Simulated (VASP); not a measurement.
# In3SbAs2 (Imm2) in VASP: further runs

In3SbAs2 is run at these levels: PBEsol; tasks: single point.

Everything below comes from runs of VASP 6.6.1. Logs are shortened: lines on timing, memory, paths and dates and some standing lists are left out, and cuts for length are marked.

## 1. The cell of the first run

It takes space group Imm2 (No. 44, orthorhombic). The conventional cell has a = 4.427 Å, b = 13.281 Å, c = 6.252 Å, α = 90.00°, β = 90.00°, γ = 90.00°. Within 3.5 Å of As (site symmetry m) lie 4 In at 2.65 to 2.67 Å. Within 3.5 Å of In (site symmetry m) lie 3 As at 2.65 to 2.67 Å and 1 Sb at 2.83 Å. Within 3.5 Å of In (site symmetry mm2) lie 2 As at 2.65 Å and 2 Sb at 2.80 Å. Within 3.7 Å of Sb (site symmetry mm2) lie 4 In at 2.80 to 2.83 Å.

## 2. Single point, PBEsol

Contents of INCAR:

```
SYSTEM = In3SbAs2
PREC     = Accurate       ! precision mode
ENCUT    = 500            ! plane-wave cutoff, eV
EDIFF    = 1E-6           ! SCF threshold, eV
ISMEAR   = 0              ! smearing method
SIGMA    = 0.5            ! smearing width, eV
LREAL    = .False.        ! projectors in reciprocal space
LASPH    = .True.         ! aspherical terms in the spheres
NELM     = 120            ! most SCF steps
ALGO     = Normal         ! electronic algorithm
ISIF     = 2              ! what is computed and relaxed
LWAVE    = .False.        ! write WAVECAR
LCHARG   = .False.        ! write CHGCAR
GGA      = PS             ! functional
NBANDS   = 36             ! bands
GGA_COMPAT= .False.
```

Contents of KPOINTS:

```
regular mesh
0
Gamma
  6 6 6
  0 0 0
```

Contents of POSCAR:

```
In3SbAs2
1.0
   -2.2137428123      6.6405999040      3.1259823306
    2.2137428123     -6.6405999040      3.1259823306
    2.2137428123      6.6405999040     -3.1259823306
As In Sb
2 3 1
Direct
    0.3324505953      0.0007186209      0.3317319743
    0.6689866466      0.0007186209      0.6682680257
    0.5645207671      0.7392722357      0.8252485314
    0.9140237043      0.7392722357      0.1747514686
    0.2720702246      0.7720702246      0.5000000000
   -0.0020519379     -0.0020519379      0.0000000000
```

Potentials or basis: VASP PAW PBE potentials, release 64 (As, In_d, Sb).

The run is started by

```bash
cat potpaw_PBE.64/As/POTCAR potpaw_PBE.64/In_d/POTCAR potpaw_PBE.64/Sb/POTCAR > POTCAR
mpirun -np 1 vasp_std > vasp.out
```

OUTCAR:

```text
SYSTEM = In3SbAs2
   PREC = Accurate
   ENCUT = 500
   EDIFF = 1E-6
   ISMEAR = 0
   LREAL = .False.
   LASPH = .True.
   NELM = 120
   ISIF = 2
   GGA = PS

 ion  position               nearest neighbor table
   1  0.332  0.001  0.332-   4 2.65   5 2.65   3 2.67   3 2.67
   2  0.669  0.001  0.668-   3 2.65   5 2.65   4 2.67   4 2.67
   3  0.565  0.739  0.825-   2 2.65   1 2.67   1 2.67   6 2.83
   4  0.914  0.739  0.175-   1 2.65   2 2.67   2 2.67   6 2.83
   5  0.272  0.772  0.500-   1 2.65   2 2.65   6 2.80   6 2.80
   6  0.998  0.998  0.000-   5 2.80   5 2.80   4 2.83   3 2.83

  LATTYP: Found a body centered orthorhombic cell.
 ALAT       =     4.4274856246
 B/A-ratio  =     1.4120801717
 C/A-ratio  =     2.9997160768

  Lattice vectors:

 A1 = (   2.2137428123,  -6.6405999040,  -3.1259823306)
 A2 = (  -2.2137428123,  -6.6405999040,   3.1259823306)
 A3 = (  -2.2137428123,   6.6405999040,  -3.1259823306)

Analysis of symmetry for initial positions (statically):
=====================================================================
 Subroutine PRICEL returns:
 Original cell was already a primitive cell.

 Routine SETGRP: Setting up the symmetry group for a
 body centered orthorhombic supercell.

 Subroutine GETGRP returns: Found  4 space group operations
 (whereof  4 operations were pure point group operations)
 out of a pool of  8 trial point group operations.

The static configuration has the point symmetry C_2v.

Analysis of symmetry for dynamics (positions and initial velocities):
=====================================================================
 Subroutine PRICEL returns:
 Original cell was already a primitive cell.

 Routine SETGRP: Setting up the symmetry group for a
 body centered orthorhombic supercell.

 Subroutine GETGRP returns: Found  4 space group operations
 (whereof  4 operations were pure point group operations)
 out of a pool of  8 trial point group operations.

The dynamic configuration has the point symmetry C_2v.

 Subroutine INISYM returns: Found  4 space group operations
 (whereof  4 operations are pure point group operations),
 and found     1 'primitive' translations

----------------------------------------------------------------------------------------

                                     Primitive cell

  volume of cell :     183.8150

  direct lattice vectors                    reciprocal lattice vectors
    -2.213742812  6.640599904  3.125982331     0.000000000  0.075294402  0.159949720
     2.213742812 -6.640599904  3.125982331     0.225861829  0.000000000  0.159949720
     2.213742812  6.640599904 -3.125982331     0.225861829  0.075294402  0.000000000

  length of vectors
     7.666158742  7.666158742  7.666158742     0.176785633  0.276762495  0.238081525

  position of ions in fractional coordinates (direct lattice)
     0.332450595  0.000718621  0.331731974
     0.668986647  0.000718621  0.668268026
     0.564520767  0.739272236  0.825248531
     0.914023704  0.739272236  0.174751469
     0.272070225  0.772070225  0.500000000
     0.997948062  0.997948062  0.000000000

  ion indices of the primitive-cell ions
   primitive index   ion index
                 1           1
                 2           2
                 3           3
                 4           4
                 5           5
                 6           6

----------------------------------------------------------------------------------------

 KPOINTS: regular mesh

Automatic generation of k-mesh.
 Grid dimensions read from file:
 generate k-points for:    6    6    6

 Generating k-lattice:

  Cartesian coordinates                     Fractional coordinates (reciprocal lattice)
     0.000000000  0.012549067  0.026658287     0.166666667  0.000000000 -0.000000000
     0.037643638  0.000000000  0.026658287     0.000000000  0.166666667 -0.000000000
     0.037643638  0.012549067  0.000000000     0.000000000 -0.000000000  0.166666667

  Length of vectors
     0.029464272  0.046127083  0.039680254

  Shift w.r.t. Gamma in fractional coordinates (k-lattice)
     0.000000000  0.000000000  0.000000000

 Subroutine IBZKPT returns following result:
 ===========================================

 Found     46 irreducible k-points:

 Following reciprocal coordinates:
            Coordinates               Weight
  0.000000  0.000000  0.000000      1.000000
  0.166667  0.000000  0.000000      4.000000
  0.333333  0.000000  0.000000      4.000000
  0.500000  0.000000  0.000000      2.000000
 -0.000000  0.166667  0.000000      4.000000
  0.166667  0.166667  0.000000      8.000000
[... 16 lines left out ...]
 -0.166667  0.166667  0.166667      2.000000
  0.166667  0.333333  0.166667      4.000000
 [... further k-points ...]
   k-points           NKPTS =     46   k-points in BZ     NKDIM =     46   number of bands    NBANDS=     36
   number of dos      NEDOS =    301   number of ions     NIONS =      6
   total plane-waves  NPLWV = 175616
   dimension x,y,z NGX =    56 NGY =   56 NGZ =   56
   dimension x,y,z NGXF=   112 NGYF=  112 NGZF=  112
   ions per type =               2   3   1
   NGX,Y,Z   is equivalent  to a cutoff of  12.14, 12.14, 12.14 a.u.
   NGXF,Y,Z  is equivalent  to a cutoff of  24.29, 24.29, 24.29 a.u.
 SYSTEM =  In3SbAs2
   PREC   = accura    normal or accurate (medium, high low for compatibility)
   ISTART =      0    job   : 0-new  1-cont  2-samecut
   ICHARG =      2    charge: 1-file 2-atom 10-const
   ISPIN  =      1    spin polarized calculation?
   LNONCOLLINEAR =      F non collinear calculations
   LSORBIT =      F    spin-orbit coupling
   LASPH  =      T    aspherical Exc in radial PAW
   ENCUT  =  500.0 eV  36.75 Ry    6.06 a.u.  13.98 13.98 13.98*2*pi/ulx,y,z
   NELM   =    120;   NELMIN=  2; NELMDL= -5     # of ELM steps
   EDIFF  = 0.1E-05   stopping-criterion for ELM
   LREAL  =      F    real-space projection
   EDIFFG = 0.1E-04   stopping-criterion for IOM
   NSW    =      0    number of steps for IOM
   IBRION =     -1    ionic relax: 0-MD 1-quasi-New 2-CG
   NFREE  =      0    steps in history (QN), initial steepest desc. (CG)
   ISIF   =      2    stress and relaxation
   ISYM   =      2    0-nonsym 1-usesym 2-fastsym
   POTIM  = 0.5000    time-step for ionic-motion
   TEBEG  =    0.0;   TEEND  =   0.0 temperature during run
   PSTRESS=    0.0 pullay stress
   NELECT =      54.0000    total number of electrons
   NUPDOWN=      -1.0000    fix difference up-down
   EMIN   =  10.00;   EMAX   =-10.00  energy-range for DOS
   EFERMI =   0.00;   METHOD = LEGACY
   ISMEAR =     0;   SIGMA  =   0.50  broadening in eV -4-tet -1-fermi 0-gaus
   EFERMI_NEDOS =   21; number of points for ismear=-14 and -15
   IALGO  =     38    algorithm
   IMIX   =      4    mixing-type and parameters
     AMIX     =   0.40;   BMIX     =  1.00
     AMIX_MAG =   1.60;   BMIX_MAG =  1.00
  volume/ion in A,a.u.               =      30.64       206.74
  Fermi-wavevector in a.u.,A,eV,Ry     =   1.088293  2.056575 16.114485  1.184381
  Thomas-Fermi vector in A             =   2.224471
   LORBIT       =      0    0 simple, 1 ext, 2 COOP (PROOUT), +10 PAW based schemes
   GGA     = PS    functional components
   LHFCALC =     F    Hartree Fock is set to
   AEXX    =    0.0000 exact exchange contribution
   IVDW    =     0    specifies the selected vdW correction
   LEPSILON=     F    determine dielectric tensor
   LRPA    =     F    only Hartree local field effects (RPA)
 non-spin polarized calculation
 Gauss-broadening in eV      SIGMA  =   0.50
  energy-cutoff  :      500.00
  volume of cell :      183.82
 maximum number of plane-waves:      4712
   NGX = 27   NGY = 27   NGZ = 27

 number of electron      54.0000003 magnetization

 Free energy of the ion-electron system (eV)
  ---------------------------------------------------
  ext. energy  EPLUGINS =         0.00000000
  ---------------------------------------------------
  free energy    TOTEN  =       -24.61193875 eV

  energy without entropy =      -24.56796483  energy(sigma->0) =      -24.58995179

 E-fermi :   4.6219     XC(G=0):  -9.0109

 val. band max:        4.3911311996   @ k =   0.0000   0.0000   0.0000
 cond. band min:       4.8670644645   @ k =  -0.3333  -0.3333   0.3333
 fundamental gap:      0.4759332650
 Fermi energy:         4.6218683806

 k-point     1 :       0.0000    0.0000    0.0000
  band No.  band energies     occupation
      1     -10.1868      2.00000
      2     -10.1418      2.00000
      3     -10.0626      2.00000
      4     -10.0603      2.00000
      5     -10.0517      2.00000
      6     -10.0158      2.00000
[... 28 lines left out ...]
     35       9.2189      0.00000
     36      10.3751      0.00000

 k-point     2 :       0.1667    0.0000    0.0000
  band No.  band energies     occupation
      1     -10.1836      2.00000
      2     -10.1415      2.00000
      3     -10.0635      2.00000
      4     -10.0569      2.00000
      5     -10.0550      2.00000
      6     -10.0201      2.00000
[... 28 lines left out ...]
     35       8.6780      0.00000
     36       9.7366      0.00000

 k-point     3 :       0.3333    0.0000    0.0000
  band No.  band energies     occupation
      1     -10.1731      2.00000
      2     -10.1448      2.00000
      3     -10.0770      2.00000
      4     -10.0497      2.00000
      5     -10.0486      2.00000
      6     -10.0296      2.00000
[... 28 lines left out ...]
     35       8.9700      0.00000
     36       9.0141      0.00000
[... 742 lines left out ...]
 k-point    23 :      -0.1667    0.1667    0.1667
  band No.  band energies     occupation
      1     -10.1955      2.00000
      2     -10.1733      2.00000
      3     -10.0821      2.00000
      4     -10.0452      2.00000
      5     -10.0336      2.00000
      6     -10.0192      2.00000
[... 28 lines left out ...]
     35       9.0612      0.00000
     36      10.0655      0.00000

 k-point    24 :       0.1667    0.3333    0.1667
  band No.  band energies     occupation
      1     -10.1862      2.00000
      2     -10.1773      2.00000
      3     -10.0912      2.00000
      4     -10.0408      2.00000
      5     -10.0326      2.00000
      6     -10.0237      2.00000
[... 28 lines left out ...]
     35       8.9634      0.00000
     36       9.5903      0.00000

 [... further k-points ...]

------------------------ aborting loop because EDIFF is reached ----------------------------------------

  FORCE on cell =-STRESS in cart. coord.  units (eV):
  Direction    XX          YY          ZZ          XY          YZ          ZX
  --------------------------------------------------------------------------------------
  -------------------------------------------------------------------------------------
  Total       -0.6168654     -0.6498488     -0.6144049      0.0000000      0.0000000      0.0000000
  in kB       -5.3767516     -5.6642436     -5.3553053      0.0000000      0.0000000      0.0000000
  external PRESSURE =      -5.4654335 kB  Pullay stress =       0.0000000 kB

 VOLUME and BASIS-vectors are now :
 -----------------------------------------------------------------------------
  energy-cutoff  :      500.00
  volume of cell :      183.82
      direct lattice vectors                 reciprocal lattice vectors
    -2.213742812  6.640599904  3.125982331     0.000000000  0.075294402  0.159949720
     2.213742812 -6.640599904  3.125982331     0.225861829  0.000000000  0.159949720
     2.213742812  6.640599904 -3.125982331     0.225861829  0.075294402  0.000000000

 POSITION                                       TOTAL-FORCE (eV/Angst)
 -----------------------------------------------------------------------------------
     -0.00000      4.40580      0.00449         0.000000      0.010148      0.007580
      0.00000      8.87540      0.00449        -0.000000     -0.010148      0.007580
      2.21374      4.31969      1.49592         0.000000      0.007556     -0.006293
      0.00000      2.32091      4.62190        -0.000000     -0.007556     -0.006293
      2.21374      0.00000      1.70097        -0.000000     -0.000000      0.004251
      0.00000      0.00000      6.23914         0.000000     -0.000000     -0.006824
 -----------------------------------------------------------------------------------
    total drift:                               -0.000000     -0.000000     -0.000765

  FREE ENERGIE OF THE ION-ELECTRON SYSTEM (eV)
  ---------------------------------------------------
  free  energy   TOTEN  =       -24.6119387477 eV

  energy  without entropy=      -24.5679648293  energy(sigma->0) =      -24.58995179
```

Wall time 15 min (1 thread of Oxide Virtual Turin-like, shared host); peak memory 0.56 GiB.

Results:

```yaml
Free_energy: -24.6119 eV
Pressure: -0.5 GPa
Largest_force: 0.013 eV/Å
Band_gap_on_the_k_mesh: 0.03 eV (least direct gap 0.11 eV)
```

Forces in eV/Å, atoms in the order of the input:
```
As   0.000  0.010  0.008
As   0.000 -0.010  0.008
In   0.000  0.008 -0.006
In   0.000 -0.008 -0.006
In   0.000  0.000  0.004
Sb   0.000  0.000 -0.007
```

Caveat: the smearing spreads over this small gap; so wide a smearing shifts energies and pressures; semilocal functionals underestimate gaps, and a narrow one can read as zero; the PAW data sets were made with another functional, which shifts forces and pressure a little; spin-orbit coupling is left out, which moves the levels of the heavy elements.

## 3. Single point, PBEsol

Contents of INCAR:

```
SYSTEM = In3SbAs2
PREC = Accurate ; ENCUT = 500
EDIFF = 1E-6 ; ISMEAR = 0
SIGMA = 0.05 ; LREAL = .FALSE.
LASPH = .TRUE. ; NELM = 120
ALGO = Normal ; ISIF = 2
LWAVE = .FALSE. ; LCHARG = .FALSE.
GGA = PS ; NBANDS = 36
GGA_COMPAT = .FALSE.
```

Contents of KPOINTS:

```
Automatic mesh
0
G
  6 6 6
  0 0 0
```

POSCAR is that of step 2.

Potentials or basis: VASP PAW PBE potentials, release 64 (As, In_d, Sb).

The run is started by

```bash
cat potpaw_PBE.64/As/POTCAR potpaw_PBE.64/In_d/POTCAR potpaw_PBE.64/Sb/POTCAR > POTCAR
mpirun -np 1 vasp_std > vasp.out
```

Run time: 15 min. Hardware: 1 thread of Oxide Virtual Turin-like, shared host; peak memory 0.56 GiB.

It converged, with:

| Property | Result |
| --- | --- |
| Free energy | -24.5986 eV |
| Pressure | -0.6 GPa |
| Largest force | 0.016 eV/Å |
| Band gap on the k mesh | 0.03 eV (least direct gap 0.12 eV) |

Forces in eV/Å, atoms in the order of the input:
```
As   0.000  0.007  0.003
As   0.000 -0.007  0.003
In   0.000  0.010  0.003
In   0.000 -0.010  0.003
In   0.000  0.000 -0.016
Sb   0.000  0.000  0.004
```

Levels at points of the mesh, in eV from the valence-band top:
```
           k point  band 24  band 25  band 26  band 27  band 28  band 29  band 30  band 31
(0.00, 0.00, 0.00)    -1.51    -0.57    -0.09    -0.09     0.03     1.69     2.29     3.44
(0.50, 0.00, 0.00)    -1.49    -1.44    -1.00    -0.67     0.54     1.86     2.22     2.93
(0.00, 0.50, 0.00)    -2.15    -1.98    -1.02    -1.01     0.57     2.93     2.94     3.60
(0.50, 0.50, 0.00)    -2.28    -2.26    -1.84    -1.57     1.34     1.63     2.80     2.95
(0.50, 0.50, 0.50)    -1.76    -1.70    -0.78    -0.16     1.19     1.59     1.60     2.24
```

Caveat: semilocal functionals underestimate gaps, and a narrow one can read as zero; the PAW data sets were made with another functional, which shifts forces and pressure a little; spin-orbit coupling is left out, which moves the levels of the heavy elements. A k mesh can miss the band edges.

The gap in the log of VASP goes by the Fermi energy; the results here count the filled bands.